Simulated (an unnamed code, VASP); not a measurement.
**Two plane-wave programs on As**

INCAR

```
SYSTEM = As
PREC = Accurate ; ENCUT = 600
EDIFF = 1E-6 ; ISMEAR = 0
SIGMA = 0.1 ; LREAL = .FALSE.
LASPH = .TRUE. ; NELM = 80
ALGO = Normal ; ISIF = 3
LWAVE = .FALSE. ; LCHARG = .FALSE.
GGA = PE ; IBRION = 2
NSW = 90 ; EDIFFG = -0.04
```

File KPOINTS:

```
Automatic mesh
0
G
  6 6 6
  0 0 0
```

The input POSCAR:

```
As
1.0
    1.6024495116      0.9251746569      7.7445379398
   -1.6024495116      0.9251746569      7.7445379398
    0.0000000000     -1.8503493138      7.7445379398
As
3
Direct
    0.0000000000      0.0000000000      0.0000000000
    0.2222200000      0.2222200000      0.2222200000
    0.7777800000      0.7777800000      0.7777800000
```

Input for the unnamed code:

```yaml
crystal:
  lattice:
    - [1.6024495116, 0.9251746569, 7.7445379398]
    - [-1.6024495116, 0.9251746569, 7.7445379398]
    - [0.0, -1.8503493138, 7.7445379398]
  atoms:
    - { symbol: As, position: [0.0, 0.0, 0.0] }
    - { symbol: As, position: [0.22222, 0.22222, 0.22222] }
    - { symbol: As, position: [0.77778, 0.77778, 0.77778] }
basis:
  ecutwfc: 420
kpoints:
  mp_grid: { grid: [6, 6, 6] }
hamiltonian:
  xc: pbe
scf:
  occupations: { method: gaussian, width: 0.1 }
  lower_state_search: "off"
output:
  forces: true
  stress: true
  eigenvalues: true
relax:
  adjacent_minimum: "off"
  f_tol: 0.04
  max_steps: 70
  cell: { stress_tol: 0.4 }
```

Alike in both runs: task relaxation of cell and atoms; functional PBE; k mesh 6 × 6 × 6; occupations gaussian, width 0.1 eV; no spin polarisation.

|  | VASP | unnamed code |
| --- | --- | --- |
| version | VASP 6.6.1 | unnamed code |
| potentials or method | VASP PAW PBE potentials, release 64 (As), cutoff 600 eV | scalar-relativistic, plane waves, PAW |
| valence electrons in the cell | 15 | 45 |

```csv
,VASP,unnamed code,unnamed code less VASP
"gap on the k mesh at the Fermi level, each at its own relaxed structure (eV)",none,none,-
relaxed volume (Å³/atom),19.15,19.14,-0.008
relaxed length of the cell vector where the two differ most in proportion (Å),7.712,7.720,+0.0083
```

A gap of «none» marks a metal or a gap that the smearing closes. VASP's potentials hold 15 valence electrons a cell and the unnamed code's 45, so a difference there can come from the potentials and not from the codes.

The k mesh is coarse, so the values compare programs but aren't converged. Noted on VASP's run: the volume moved by over 15 %.
